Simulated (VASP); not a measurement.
# Ni (P2_1/m) in VASP: a series of runs

Runs on Ni. Level: LDA. Tasks: single point.

Program: VASP 6.6.1. These are calculated values, not measurements. Logs are shortened: lines on timing, memory, paths and dates and some standing lists are left out, and cuts for length are marked.

## (1) The cell of the first run

The structure is monoclinic, space group P2_1/m (No. 11). Conventional cell: a = 2.354 Å, b = 3.844 Å, c = 2.354 Å, α = 90.00°, β = 109.47°, γ = 90.00°. Within 3.0 Å of Ni (site symmetry m) lie 14 Ni at 2.26 to 3.00 Å.

## (2) Single point, LDA (atoms displaced along several vibrational modes)

File INCAR:

```
PREC = Accurate
ENCUT = 520
EDIFF = 1E-6
ISMEAR = 0
SIGMA = 0.15
LREAL = F
LASPH = T
NELM = 80
ALGO = Fast
ISIF = 2
LWAVE = F
LCHARG = F
GGA = CA
NBANDS = 17
```

File KPOINTS:

```
Automatic mesh
0
Gamma
  20 20 12
```

File POSCAR:

```
Ni
1.0
   -1.3590661858      1.3590661858      1.3590661858
    1.3590661858     -1.3590661858      1.3590661858
    2.7181323716      2.7181323716      0.0000000000
Ni
2
Direct
    0.0058839791     -0.0888085645      0.0000000000
    0.4941160209      0.5888085645      0.5000000000
```

Potentials or basis: VASP PAW LDA potentials, release 64 (Ni).

Run with:

```bash
$ cat potpaw_LDA.64/Ni/POTCAR > POTCAR
$ mpirun -np 1 vasp_std > vasp.out
```

OUTCAR:

```text
PREC = Accurate
   ENCUT = 520
   EDIFF = 1E-6
   ISMEAR = 0
   LREAL = F
   LASPH = T
   NELM = 80
   ISIF = 2
   GGA = CA

 ion  position               nearest neighbor table
   1  0.006  0.911  0.000-   2 2.26   2 2.26   2 2.48   2 2.48   2 2.52   2 2.52   2 3.00   2 3.00

   2  0.494  0.589  0.500-   1 2.26   1 2.26   1 2.48   1 2.48   1 2.52   1 2.52   1 3.00   1 3.00

  LATTYP: Found a base centered orthorhombic cell.
 ALAT       =     2.7181323716
 B/A-ratio  =     1.4142135624
 C/A-ratio  =     1.4142135624

  Lattice vectors:

 A1 = (  -1.3590661858,   1.3590661858,   1.3590661858)
 A2 = (   1.3590661858,  -1.3590661858,   1.3590661858)
 A3 = (   2.7181323716,   2.7181323716,   0.0000000000)

Analysis of symmetry for initial positions (statically):
=====================================================================
 Subroutine PRICEL returns:
 Original cell was already a primitive cell.

 Routine SETGRP: Setting up the symmetry group for a
 base centered orthorhombic supercell.

 Subroutine GETGRP returns: Found  4 space group operations
 (whereof  2 operations were pure point group operations)
 out of a pool of  8 trial point group operations.

The static configuration has the point symmetry C_1h.
 The point group associated with its full space group is C_2h.

Analysis of symmetry for dynamics (positions and initial velocities):
=====================================================================
 Subroutine PRICEL returns:
 Original cell was already a primitive cell.

 Routine SETGRP: Setting up the symmetry group for a
 base centered orthorhombic supercell.

 Subroutine GETGRP returns: Found  4 space group operations
 (whereof  2 operations were pure point group operations)
 out of a pool of  8 trial point group operations.

The dynamic configuration has the point symmetry C_1h.
 The point group associated with its full space group is C_2h.

 Subroutine INISYM returns: Found  4 space group operations
 (whereof  2 operations are pure point group operations),
 and found     1 'primitive' translations

----------------------------------------------------------------------------------------

                                     Primitive cell

  volume of cell :      20.0822

  direct lattice vectors                    reciprocal lattice vectors
    -1.359066186  1.359066186  1.359066186    -0.183949835  0.183949835  0.367899669
     1.359066186 -1.359066186  1.359066186     0.183949835 -0.183949835  0.367899669
     2.718132372  2.718132372  0.000000000     0.183949835  0.183949835  0.000000000

  length of vectors
     2.353971685  2.353971685  3.844019664     0.450583233  0.450583233  0.260144351

  position of ions in fractional coordinates (direct lattice)
     0.005883979  0.911191436  0.000000000
     0.494116021  0.588808564  0.500000000

  ion indices of the primitive-cell ions
   primitive index   ion index
                 1           1
                 2           2

----------------------------------------------------------------------------------------

 KPOINTS: Automatic mesh

Automatic generation of k-mesh.
 Grid dimensions read from file:
 generate k-points for:   20   20   12

 Generating k-lattice:

  Cartesian coordinates                     Fractional coordinates (reciprocal lattice)
    -0.009197492  0.009197492  0.018394983     0.050000000  0.000000000  0.000000000
     0.009197492 -0.009197492  0.018394983     0.000000000  0.050000000  0.000000000
     0.015329153  0.015329153  0.000000000     0.000000000  0.000000000  0.083333333

  Length of vectors
     0.022529162  0.022529162  0.021678696

  Shift w.r.t. Gamma in fractional coordinates (k-lattice)
     0.000000000  0.000000000  0.000000000

 Subroutine IBZKPT returns following result:
 ===========================================

 Found   1414 irreducible k-points:

 Following reciprocal coordinates:
            Coordinates               Weight
  0.000000  0.000000  0.000000      1.000000
  0.050000  0.000000  0.000000      2.000000
  0.000000  0.050000  0.000000      2.000000
  0.100000  0.000000  0.000000      2.000000
  0.000000  0.100000  0.000000      2.000000
  0.150000  0.000000  0.000000      2.000000
[... 16 lines left out ...]
  0.100000  0.050000  0.000000      2.000000
  0.050000  0.100000  0.000000      2.000000
 [... further k-points ...]
   k-points           NKPTS =   1414   k-points in BZ     NKDIM =   1414   number of bands    NBANDS=     17
   number of dos      NEDOS =    301   number of ions     NIONS =      2
   total plane-waves  NPLWV =   9720
   dimension x,y,z NGX =    18 NGY =   18 NGZ =   30
   dimension x,y,z NGXF=    36 NGYF=   36 NGZF=   60
   ions per type =               2
   NGX,Y,Z   is equivalent  to a cutoff of  12.71, 12.71, 12.97 a.u.
   NGXF,Y,Z  is equivalent  to a cutoff of  25.42, 25.42, 25.95 a.u.
 SYSTEM =  unknown system
   PREC   = accura    normal or accurate (medium, high low for compatibility)
   ISTART =      0    job   : 0-new  1-cont  2-samecut
   ICHARG =      2    charge: 1-file 2-atom 10-const
   ISPIN  =      1    spin polarized calculation?
   LNONCOLLINEAR =      F non collinear calculations
   LSORBIT =      F    spin-orbit coupling
   LASPH  =      T    aspherical Exc in radial PAW
   ENCUT  =  520.0 eV  38.22 Ry    6.18 a.u.   4.38  4.38  7.15*2*pi/ulx,y,z
   NELM   =     80;   NELMIN=  2; NELMDL= -5     # of ELM steps
   EDIFF  = 0.1E-05   stopping-criterion for ELM
   LREAL  =      F    real-space projection
   EDIFFG = 0.1E-04   stopping-criterion for IOM
   NSW    =      0    number of steps for IOM
   IBRION =     -1    ionic relax: 0-MD 1-quasi-New 2-CG
   NFREE  =      0    steps in history (QN), initial steepest desc. (CG)
   ISIF   =      2    stress and relaxation
   ISYM   =      2    0-nonsym 1-usesym 2-fastsym
   POTIM  = 0.5000    time-step for ionic-motion
   TEBEG  =    0.0;   TEEND  =   0.0 temperature during run
   PSTRESS=    0.0 pullay stress
   NELECT =      20.0000    total number of electrons
   NUPDOWN=      -1.0000    fix difference up-down
   EMIN   =  10.00;   EMAX   =-10.00  energy-range for DOS
   EFERMI =   0.00;   METHOD = LEGACY
   ISMEAR =     0;   SIGMA  =   0.15  broadening in eV -4-tet -1-fermi 0-gaus
   EFERMI_NEDOS =   21; number of points for ismear=-14 and -15
   IALGO  =     68    algorithm
   IMIX   =      4    mixing-type and parameters
     AMIX     =   0.40;   BMIX     =  1.00
     AMIX_MAG =   1.60;   BMIX_MAG =  1.00
  volume/ion in A,a.u.               =      10.04        67.76
  Fermi-wavevector in a.u.,A,eV,Ry     =   1.634861  3.089440 36.365260  2.672771
  Thomas-Fermi vector in A             =   2.726430
   LORBIT       =      0    0 simple, 1 ext, 2 COOP (PROOUT), +10 PAW based schemes
   GGA     = CA    functional components
   LHFCALC =     F    Hartree Fock is set to
   AEXX    =    0.0000 exact exchange contribution
   IVDW    =     0    specifies the selected vdW correction
   LEPSILON=     F    determine dielectric tensor
   LRPA    =     F    only Hartree local field effects (RPA)
 non-spin polarized calculation
 RMM-DIIS sequential band-by-band and
 Gauss-broadening in eV      SIGMA  =   0.15
  energy-cutoff  :      520.00
  volume of cell :       20.08
 maximum number of plane-waves:       554
 NGX is ok and might be reduce to    18
   NGX =  9   NGY =  9   NGZ = 15

 number of electron      20.0000006 magnetization

 Free energy of the ion-electron system (eV)
  ---------------------------------------------------
  ext. energy  EPLUGINS =         0.00000000
  ---------------------------------------------------
  free energy    TOTEN  =       -12.87279426 eV

  energy without entropy =      -12.81691177  energy(sigma->0) =      -12.84485302

 E-fermi :  10.0949     XC(G=0): -14.0819

 val. band max:       10.0945527586   @ k =   0.2000  -0.2500  -0.1667
 cond. band min:      10.0948948572   @ k =   0.1000  -0.4500  -0.0833
 fundamental gap:      0.0003420986
 Fermi energy:        10.0948711847

 k-point     1 :       0.0000    0.0000    0.0000
  band No.  band energies     occupation
      1       0.7050      2.00000
      2       5.2419      2.00000
      3       6.9931      2.00000
      4       7.5938      2.00000
      5       8.0912      2.00000
      6       8.1544      2.00000
[... 9 lines left out ...]
     16      34.0125      0.00000
     17      37.1870      0.00000

 k-point     2 :       0.0500    0.0000    0.0000
  band No.  band energies     occupation
      1       0.7878      2.00000
      2       5.2956      2.00000
      3       6.9900      2.00000
      4       7.5951      2.00000
      5       8.1289      2.00000
      6       8.1298      2.00000
[... 9 lines left out ...]
     16      34.3679      0.00000
     17      37.0962      0.00000

 k-point     3 :       0.0000    0.0500    0.0000
  band No.  band energies     occupation
      1       0.7872      2.00000
      2       5.2891      2.00000
      3       6.9980      2.00000
      4       7.6353      2.00000
      5       8.0846      2.00000
      6       8.1505      2.00000
[... 9 lines left out ...]
     16      35.3040      0.00000
     17      37.3207      0.00000

 k-point     4 :       0.1000    0.0000    0.0000
  band No.  band energies     occupation
      1       1.0341      2.00000
      2       5.4504      2.00000
      3       6.9762      2.00000
      4       7.5980      2.00000
      5       8.0522      2.00000
      6       8.2429      2.00000
[... 9 lines left out ...]
     16      35.1223      0.00000
     17      35.4742      0.00000
[... 343 lines left out ...]
      1       0.9239      2.00000
      2       5.3713      2.00000
      3       6.9422      2.00000
      4       7.6329      2.00000
      5       8.1293      2.00000
      6       8.1365      2.00000
[... 9 lines left out ...]
     16      35.8789      0.00000
     17      36.3434      0.00000

 k-point    23 :       0.1000    0.0500    0.0000
  band No.  band energies     occupation
      1       1.2218      2.00000
      2       5.5491      2.00000
      3       6.8865      2.00000
      4       7.6352      2.00000
      5       8.0512      2.00000
      6       8.2579      2.00000
[... 9 lines left out ...]
     16      34.8209      0.00000
     17      36.1971      0.00000

 k-point    24 :       0.0500    0.1000    0.0000
  band No.  band energies     occupation
      1       1.2196      2.00000
      2       5.5262      2.00000
      3       6.9170      2.00000
      4       7.7295      2.00000
      5       8.1189      2.00000
      6       8.1509      2.00000
[... 9 lines left out ...]
     16      35.0846      0.00000
     17      36.0958      0.00000

 [... further k-points ...]

------------------------ aborting loop because EDIFF is reached ----------------------------------------

  FORCE on cell =-STRESS in cart. coord.  units (eV):
  Direction    XX          YY          ZZ          XY          YZ          ZX
  --------------------------------------------------------------------------------------
  -------------------------------------------------------------------------------------
  Total        0.8228990      0.8228990     -0.3657337      0.1083283      0.3231507     -0.3231506
  in kB       65.6516020     65.6516020    -29.1785560      8.6425256     25.7812416    -25.7812382
  external PRESSURE =      34.0415494 kB  Pullay stress =       0.0000000 kB

 VOLUME and BASIS-vectors are now :
 -----------------------------------------------------------------------------
  energy-cutoff  :      520.00
  volume of cell :       20.08
      direct lattice vectors                 reciprocal lattice vectors
    -1.359066186  1.359066186  1.359066186    -0.183949835  0.183949835  0.367899669
     1.359066186 -1.359066186  1.359066186     0.183949835 -0.183949835  0.367899669
     2.718132372  2.718132372  0.000000000     0.183949835  0.183949835  0.000000000

 POSITION                                       TOTAL-FORCE (eV/Angst)
 -----------------------------------------------------------------------------------
      1.23037     -1.23037      1.24637        -0.028577      0.028577      0.886241
      1.48776      1.23037      1.47177         0.028577     -0.028577     -0.886241
 -----------------------------------------------------------------------------------
    total drift:                               -0.000000     -0.000000      0.000000

  FREE ENERGIE OF THE ION-ELECTRON SYSTEM (eV)
  ---------------------------------------------------
  free  energy   TOTEN  =       -12.8727942636 eV

  energy  without entropy=      -12.8169117666  energy(sigma->0) =      -12.84485302
```

Run time: 13 min. Hardware: 1 thread of Intel Xeon 8259CL, shared host; peak memory 0.47 GiB.

Results:

```yaml
Free_energy: -12.8728 eV
Pressure: 3.4 GPa
Largest_force: 0.887 eV/Å
Band_gap_on_the_k_mesh: zero (bands 10 and 11 overlap by 0.73 eV)
```

Forces in eV/Å, atoms in the order of the input:
```
Ni  -0.029  0.029  0.886
Ni   0.029 -0.029 -0.886
```

Caveat: the cell differs from its parent crystal (atoms displaced along several vibrational modes); the stress differs along the axes, from -3 to 7 GPa; the run has no spin polarisation.

(Continued in part 2 of 2.)
